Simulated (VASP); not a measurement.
# BaScC2 (Cmcm) in VASP: notebook

Runs on BaScC2. Level: PBE. Tasks: single point.

All numbers are computed with VASP 6.6.1; they aren't measurements. Logs are shortened: lines on timing, memory, paths and dates and some standing lists are left out, and cuts for length are marked.

## Step 1: The cell of the first run

It takes space group Cmcm (No. 63, orthorhombic). Conventional cell: a = 6.236 Å, b = 7.232 Å, c = 6.980 Å, α = 90.00°, β = 90.00°, γ = 90.00°. Ba (site symmetry 2/m) has 8 C at 3.06 to 3.22 Å and 4 Sc at 3.12 to 3.62 Å and 2 Ba at 3.49 Å within 4.0 Å. Within 2.9 Å of Sc (site symmetry 2/m) lie 4 C at 2.23 Å. C (site symmetry m) has 1 C at 1.39 Å within 1.9 Å.

The cell was generated, and may not be a known phase.

## Step 2: Single point, PBE

INCAR

```
SYSTEM = BaScC2
  PREC = Accurate
  ENCUT = 520
  EDIFF = 1E-6
  ISMEAR = 0
  SIGMA = 0.1
  LREAL = .False.
  LASPH = .True.
  NELM = 100
  ALGO = Normal
  ISIF = 2
  LWAVE = .False.
  LCHARG = .True.
  GGA = PE
  LELF = .True.
  LVHAR = .True.
  NBANDS = 39
```

KPOINTS

```
regular mesh
0
Gamma
  8 8 6
  0 0 0
```

POSCAR

```
BaScC2
1.0
    3.1181170511     -3.6160795198      0.0000000000
    3.1181170511      3.6160795198      0.0000000000
    0.0000000000      0.0000000000      6.9799842441
Ba Sc C
2 2 4
Direct
    0.5000000000      0.5000000000      0.0000000000
    0.5000000000      0.5000000000      0.5000000000
    0.0000000000      0.0000000000      0.0000000000
    0.0000000000      0.0000000000      0.5000000000
    0.0549644783      0.7222306959      0.2500000000
    0.9450355217      0.2777693041      0.7500000000
    0.2777693041      0.9450355217      0.2500000000
    0.7222306959      0.0549644783      0.7500000000
```

Potentials or basis: VASP PAW PBE potentials, release 64 (Ba_sv, Sc_sv, C).

Started as:

```bash
$ cat potpaw_PBE.64/Ba_sv/POTCAR potpaw_PBE.64/Sc_sv/POTCAR potpaw_PBE.64/C/POTCAR > POTCAR
$ mpirun -np 1 vasp_std > vasp.out
```

OUTCAR:

```text
SYSTEM = BaScC2
   PREC = Accurate
   ENCUT = 520
   EDIFF = 1E-6
   ISMEAR = 0
   LREAL = .False.
   LASPH = .True.
   NELM = 100
   ISIF = 2
   GGA = PE

 ion  position               nearest neighbor table
   1  0.500  0.500  0.000-   5 3.06   6 3.06   7 3.06   8 3.06   3 3.12   3 3.12   5 3.22   7 3.22
                             6 3.22   8 3.22   2 3.49   2 3.49   3 3.62   3 3.62
   2  0.500  0.500  0.500-   5 3.06   6 3.06   7 3.06   8 3.06   4 3.12   4 3.12   5 3.22   7 3.22
                             6 3.22   8 3.22   1 3.49   1 3.49   4 3.62   4 3.62
   3  0.000  0.000  0.000-   5 2.23   6 2.23   7 2.23   8 2.23   1 3.12   1 3.12   1 3.62   1 3.62

   4  0.000  0.000  0.500-   5 2.23   6 2.23   7 2.23   8 2.23   2 3.12   2 3.12   2 3.62   2 3.62

   5  0.055  0.722  0.250-   7 1.39   4 2.23   3 2.23   2 3.06   1 3.06   1 3.22   2 3.22
   6  0.945  0.278  0.750-   8 1.39   4 2.23   3 2.23   2 3.06   1 3.06   2 3.22   1 3.22
   7  0.278  0.945  0.250-   5 1.39   4 2.23   3 2.23   2 3.06   1 3.06   2 3.22   1 3.22
   8  0.722  0.055  0.750-   6 1.39   4 2.23   3 2.23   2 3.06   1 3.06   1 3.22   2 3.22

  LATTYP: Found a base centered orthorhombic cell.
 ALAT       =     6.2362341022
 B/A-ratio  =     1.1596997356
 C/A-ratio  =     1.1192627040

  Lattice vectors:

 A1 = (   3.1181170511,  -3.6160795198,   0.0000000000)
 A2 = (   3.1181170511,   3.6160795198,   0.0000000000)
 A3 = (   0.0000000000,   0.0000000000,   6.9799842441)

Analysis of symmetry for initial positions (statically):
=====================================================================
 Subroutine PRICEL returns:
 Original cell was already a primitive cell.

 Routine SETGRP: Setting up the symmetry group for a
 base centered orthorhombic supercell.

 Subroutine GETGRP returns: Found  8 space group operations
 (whereof  4 operations were pure point group operations)
 out of a pool of  8 trial point group operations.

The static configuration has the point symmetry C_2h.
 The point group associated with its full space group is D_2h.

Analysis of symmetry for dynamics (positions and initial velocities):
=====================================================================
 Subroutine PRICEL returns:
 Original cell was already a primitive cell.

 Routine SETGRP: Setting up the symmetry group for a
 base centered orthorhombic supercell.

 Subroutine GETGRP returns: Found  8 space group operations
 (whereof  4 operations were pure point group operations)
 out of a pool of  8 trial point group operations.

The dynamic configuration has the point symmetry C_2h.
 The point group associated with its full space group is D_2h.

 Subroutine INISYM returns: Found  8 space group operations
 (whereof  4 operations are pure point group operations),
 and found     1 'primitive' translations

----------------------------------------------------------------------------------------

                                     Primitive cell

  volume of cell :     157.4037

  direct lattice vectors                    reciprocal lattice vectors
     3.118117051 -3.616079520  0.000000000     0.160353185 -0.138271296  0.000000000
     3.118117051  3.616079520  0.000000000     0.160353185  0.138271296  0.000000000
     0.000000000  0.000000000  6.979984244     0.000000000  0.000000000  0.143266799

  length of vectors
     4.774796858  4.774796858  6.979984244     0.211735909  0.211735909  0.143266799

  position of ions in fractional coordinates (direct lattice)
     0.500000000  0.500000000  0.000000000
     0.500000000  0.500000000  0.500000000
     0.000000000  0.000000000  0.000000000
     0.000000000  0.000000000  0.500000000
     0.054964478  0.722230696  0.250000000
     0.945035522  0.277769304  0.750000000
     0.277769304  0.945035522  0.250000000
     0.722230696  0.054964478  0.750000000

  ion indices of the primitive-cell ions
   primitive index   ion index
                 1           1
                 2           2
                 3           3
                 4           4
                 5           5
                 6           6
                 7           7
                 8           8

----------------------------------------------------------------------------------------

 KPOINTS: regular mesh

Automatic generation of k-mesh.
 Grid dimensions read from file:
 generate k-points for:    8    8    6

 Generating k-lattice:

  Cartesian coordinates                     Fractional coordinates (reciprocal lattice)
     0.020044148 -0.017283912  0.000000000     0.125000000  0.000000000  0.000000000
     0.020044148  0.017283912  0.000000000     0.000000000  0.125000000  0.000000000
     0.000000000  0.000000000  0.023877800     0.000000000  0.000000000  0.166666667

  Length of vectors
     0.026466989  0.026466989  0.023877800

  Shift w.r.t. Gamma in fractional coordinates (k-lattice)
     0.000000000  0.000000000  0.000000000

 Subroutine IBZKPT returns following result:
 ===========================================

 Found     84 irreducible k-points:

 Following reciprocal coordinates:
            Coordinates               Weight
  0.000000  0.000000  0.000000      1.000000
  0.125000  0.000000  0.000000      4.000000
  0.250000  0.000000  0.000000      4.000000
  0.375000  0.000000  0.000000      4.000000
  0.500000  0.000000  0.000000      2.000000
  0.125000  0.125000  0.000000      2.000000
[... 16 lines left out ...]
  0.125000  0.000000  0.166667      8.000000
  0.250000  0.000000  0.166667      8.000000
 [... further k-points ...]
   k-points           NKPTS =     84   k-points in BZ     NKDIM =     84   number of bands    NBANDS=     39
   number of dos      NEDOS =    301   number of ions     NIONS =      8
   total plane-waves  NPLWV =  69984
   dimension x,y,z NGX =    36 NGY =   36 NGZ =   54
   dimension x,y,z NGXF=    72 NGYF=   72 NGZF=  108
   ions per type =               2   2   4
   NGX,Y,Z   is equivalent  to a cutoff of  12.53, 12.53, 12.86 a.u.
   NGXF,Y,Z  is equivalent  to a cutoff of  25.07, 25.07, 25.72 a.u.
 SYSTEM =  BaScC2
   PREC   = accura    normal or accurate (medium, high low for compatibility)
   ISTART =      0    job   : 0-new  1-cont  2-samecut
   ICHARG =      2    charge: 1-file 2-atom 10-const
   ISPIN  =      1    spin polarized calculation?
   LNONCOLLINEAR =      F non collinear calculations
   LSORBIT =      F    spin-orbit coupling
   LASPH  =      T    aspherical Exc in radial PAW
   ENCUT  =  520.0 eV  38.22 Ry    6.18 a.u.   8.88  8.88 12.98*2*pi/ulx,y,z
   NELM   =    100;   NELMIN=  2; NELMDL= -5     # of ELM steps
   EDIFF  = 0.1E-05   stopping-criterion for ELM
   LREAL  =      F    real-space projection
   EDIFFG = 0.1E-04   stopping-criterion for IOM
   NSW    =      0    number of steps for IOM
   IBRION =     -1    ionic relax: 0-MD 1-quasi-New 2-CG
   NFREE  =      0    steps in history (QN), initial steepest desc. (CG)
   ISIF   =      2    stress and relaxation
   ISYM   =      2    0-nonsym 1-usesym 2-fastsym
   POTIM  = 0.5000    time-step for ionic-motion
   TEBEG  =    0.0;   TEEND  =   0.0 temperature during run
   PSTRESS=    0.0 pullay stress
   NELECT =      58.0000    total number of electrons
   NUPDOWN=      -1.0000    fix difference up-down
   EMIN   =  10.00;   EMAX   =-10.00  energy-range for DOS
   EFERMI =   0.00;   METHOD = LEGACY
   ISMEAR =     0;   SIGMA  =   0.10  broadening in eV -4-tet -1-fermi 0-gaus
   EFERMI_NEDOS =   21; number of points for ismear=-14 and -15
   IALGO  =     38    algorithm
   IMIX   =      4    mixing-type and parameters
     AMIX     =   0.40;   BMIX     =  1.00
     AMIX_MAG =   1.60;   BMIX_MAG =  1.00
  volume/ion in A,a.u.               =      19.68       132.78
  Fermi-wavevector in a.u.,A,eV,Ry     =   1.173670  2.217914 18.742033  1.377501
  Thomas-Fermi vector in A             =   2.310079
   LORBIT       =      0    0 simple, 1 ext, 2 COOP (PROOUT), +10 PAW based schemes
   GGA     = PE    functional components
   LHFCALC =     F    Hartree Fock is set to
   AEXX    =    0.0000 exact exchange contribution
   IVDW    =     0    specifies the selected vdW correction
   LEPSILON=     F    determine dielectric tensor
   LRPA    =     F    only Hartree local field effects (RPA)
 non-spin polarized calculation
 Gauss-broadening in eV      SIGMA  =   0.10
  energy-cutoff  :      520.00
  volume of cell :      157.40
 maximum number of plane-waves:      4276
   NGX = 17   NGY = 17   NGZ = 25

 number of electron      57.9999993 magnetization

 Free energy of the ion-electron system (eV)
  ---------------------------------------------------
  ext. energy  EPLUGINS =         0.00000000
  ---------------------------------------------------
  free energy    TOTEN  =       -49.61535385 eV

  energy without entropy =      -49.58289881  energy(sigma->0) =      -49.59912633

 E-fermi :   4.0955     XC(G=0):  -9.7215

 val. band max:        4.0949398785   @ k =   0.5000   0.2500   0.5000
 cond. band min:       4.0995329393   @ k =  -0.1250   0.1250   0.1667
 fundamental gap:      0.0045930607
 Fermi energy:         4.0955377455

 k-point     1 :       0.0000    0.0000    0.0000
  band No.  band energies     occupation
      1     -45.4705      2.00000
      2     -45.4589      2.00000
      3     -24.3598      2.00000
      4     -24.3559      2.00000
      5     -24.3127      2.00000
      6     -24.2357      2.00000
[... 31 lines left out ...]
     38       6.6661      0.00000
     39       7.1707      0.00000

 k-point     2 :       0.1250    0.0000    0.0000
  band No.  band energies     occupation
      1     -45.4705      2.00000
      2     -45.4589      2.00000
      3     -24.4048      2.00000
      4     -24.3563      2.00000
      5     -24.3155      2.00000
      6     -24.2663      2.00000
[... 913 lines left out ...]
     38       6.6398      0.00000
     39       6.8144      0.00000

 k-point    24 :       0.2500    0.0000    0.1667
  band No.  band energies     occupation
      1     -45.4697      2.00000
      2     -45.4596      2.00000
      3     -24.4594      2.00000
      4     -24.3528      2.00000
      5     -24.3507      2.00000
      6     -24.3055      2.00000
[... 31 lines left out ...]
     38       6.4406      0.00000
     39       6.7778      0.00000

 [... further k-points ...]

------------------------ aborting loop because EDIFF is reached ----------------------------------------

  FORCE on cell =-STRESS in cart. coord.  units (eV):
  Direction    XX          YY          ZZ          XY          YZ          ZX
  --------------------------------------------------------------------------------------
  -------------------------------------------------------------------------------------
  Total        1.0060517      0.7757377      1.2098900      0.0000000      0.0000000      0.0000000
  in kB       10.2403799      7.8960638     12.3152049      0.0000000      0.0000000      0.0000000
  external PRESSURE =      10.1505495 kB  Pullay stress =       0.0000000 kB

 VOLUME and BASIS-vectors are now :
 -----------------------------------------------------------------------------
  energy-cutoff  :      520.00
  volume of cell :      157.40
      direct lattice vectors                 reciprocal lattice vectors
     3.118117051 -3.616079520  0.000000000     0.160353185 -0.138271296  0.000000000
     3.118117051  3.616079520  0.000000000     0.160353185  0.138271296  0.000000000
     0.000000000  0.000000000  6.979984244     0.000000000  0.000000000  0.143266799

 POSITION                                       TOTAL-FORCE (eV/Angst)
 -----------------------------------------------------------------------------------
      3.11812      0.00000      0.00000        -0.000000      0.000000      0.000000
      3.11812      0.00000      3.48999        -0.000000      0.000000      0.000000
      0.00000      0.00000      0.00000        -0.000000      0.000000      0.000000
      0.00000      0.00000      3.48999        -0.000000      0.000000      0.000000
      2.42339      2.41289      1.74500        -0.025218     -0.004860      0.000000
      3.81285     -2.41289      5.23499         0.025218      0.004860     -0.000000
      3.81285      2.41289      1.74500         0.025218     -0.004860      0.000000
      2.42339     -2.41289      5.23499        -0.025218      0.004860     -0.000000
 -----------------------------------------------------------------------------------
    total drift:                               -0.000000      0.000000      0.000000

  FREE ENERGIE OF THE ION-ELECTRON SYSTEM (eV)
  ---------------------------------------------------
  free  energy   TOTEN  =       -49.6153538504 eV

  energy  without entropy=      -49.5828988052  energy(sigma->0) =      -49.59912633
```

Wall time 20 min (1 thread of Intel Xeon 8259CL, shared host); peak memory 0.54 GiB.

Results:

```
Free energy            : -49.6154 eV
Pressure               : 1.0 GPa
Largest force          : 0.026 eV/Å
Band gap on the k mesh : zero (bands 29 and 30 overlap by 0.61 eV)
```

Forces in eV/Å, atoms in the order of the input:
```
Ba   0.000  0.000  0.000
Ba   0.000  0.000  0.000
Sc   0.000  0.000  0.000
Sc   0.000  0.000  0.000
C   -0.025 -0.005  0.000
C    0.025  0.005  0.000
C    0.025 -0.005  0.000
C   -0.025  0.005  0.000
```

Caveat: spin-orbit coupling is left out, which moves the levels of the heavy elements.

## Step 3: Single point, PBE, collinear spin

This run uses another cell than the first one, of 23.48 Å³/atom.

INCAR

```
SYSTEM = BaScC2
PREC = Accurate ; ENCUT = 520
EDIFF = 1E-6 ; ISMEAR = 0
SIGMA = 0.1 ; LREAL = .False.
LASPH = .True. ; NELM = 150
ALGO = Normal ; ISIF = 2
LWAVE = .False. ; LCHARG = .True.
ISPIN = 2 ; MAGMOM = 0 0 0 0 1 1 1 1
LORBIT = 11 ; LMAXMIX = 4
GGA = PE ; LELF = .True.
LVHAR = .True. ; NBANDS = 43
```

KPOINTS

```
Automatic mesh
0
Gamma
  4 4 2
  0 0 0
```

POSCAR

```
BaScC2
1.0
    3.1740688300     -3.6111431900      0.0000000000
    3.1740688300      3.6111431900      0.0000000000
    0.0000000000      0.0000000000      8.1943588900
Ba Sc C
2 2 4
Direct
    0.5000000000      0.5000000000      0.0000000000
    0.5000000000      0.5000000000      0.5000000000
    0.0000000000      0.0000000000      0.0000000000
    0.0000000000      0.0000000000      0.5000000000
    0.7616808200      0.6978754900      0.2500000000
    0.2383191800      0.3021245100      0.7500000000
    0.3021245100      0.2383191800      0.2500000000
    0.6978754900      0.7616808200      0.7500000000
```

Potentials or basis: VASP PAW PBE potentials, release 64 (Ba_sv, Sc_sv, C).

Started as:

```bash
$ cat potpaw_PBE.64/Ba_sv/POTCAR potpaw_PBE.64/Sc_sv/POTCAR potpaw_PBE.64/C/POTCAR > POTCAR
$ mpirun -np 1 vasp_std > vasp.out
```

Run time: 14 min. Hardware: 1 thread of Intel Xeon 8259CL, shared host; peak memory 0.41 GiB.

It converged, with:

| Property | Result |
| --- | --- |
| Free energy | -36.0396 eV |
| Pressure | 0.1 GPa |
| Largest force | 2.795 eV/Å |
| Net moment | 0.23 μB per cell |
| Site moments | Ba +0.01; Sc +0.03; C +0.02 μB |
| Valence electrons inside the program's atomic spheres | Ba 8.31; Sc 9.19; C 2.14 |

Forces on the atoms (eV/Å):
```
Ba   0.000  0.000  0.000
Ba   0.000  0.000  0.000
Sc   0.000  0.000  0.000
Sc   0.000  0.000  0.000
C    2.767 -0.398  0.000
C   -2.767  0.398  0.000
C   -2.767 -0.398  0.000
C    2.767  0.398  0.000
```

Stress tensor (GPa, compression positive):
```
 3.89  0.00  0.00
 0.00  1.39  0.00
 0.00  0.00 -5.10
```

Levels at points of the mesh, in eV from the Fermi level:
Spin up:
```csv
k point,band 25,band 26,band 27,band 28,band 29,band 30,band 31,band 32,band 33,band 34
"(0.00, 0.00, 0.00)",-0.71,-0.37,-0.27,-0.21,-0.17,0.01,0.07,0.26,0.62,0.78
"(0.50, 0.00, 0.00)",-1.04,-0.95,-0.67,-0.62,-0.55,-0.35,-0.30,-0.03,0.78,1.06
"(0.50, 0.50, 0.00)",-1.48,-0.47,0.15,0.22,0.41,0.56,0.63,0.71,0.78,1.16
"(0.00, 0.00, 0.50)",-1.48,-1.48,-0.81,-0.81,-0.36,-0.36,0.45,0.45,0.49,0.49
"(0.50, 0.00, 0.50)",-1.01,-1.01,-0.74,-0.74,-0.16,-0.16,0.17,0.17,1.04,1.04
"(0.50, 0.50, 0.50)",-1.06,-1.06,-1.00,-1.00,0.53,0.53,0.60,0.60,0.64,0.64
```
Spin down:
| k point | band 27 | band 28 | band 29 | band 30 | band 31 | band 32 |
| --- | --- | --- | --- | --- | --- | --- |
| (0.00, 0.00, 0.00) | -0.26 | -0.15 | -0.14 | 0.08 | 0.09 | 0.28 |
| (0.50, 0.00, 0.00) | -0.64 | -0.58 | -0.51 | -0.33 | -0.25 | 0.03 |
| (0.50, 0.50, 0.00) | 0.22 | 0.25 | 0.42 | 0.58 | 0.65 | 0.74 |
| (0.00, 0.00, 0.50) | -0.77 | -0.77 | -0.34 | -0.34 | 0.47 | 0.47 |
| (0.50, 0.00, 0.50) | -0.72 | -0.72 | -0.12 | -0.12 | 0.21 | 0.21 |
| (0.50, 0.50, 0.50) | -0.97 | -0.97 | 0.55 | 0.55 | 0.66 | 0.66 |

Caveat: the k points lie up to 0.38 Å⁻¹ apart; spin-orbit coupling is left out, which moves the levels of the heavy elements; forces of over 1 eV/Å act on the atoms, so gaps and moduli don't describe the material at rest.
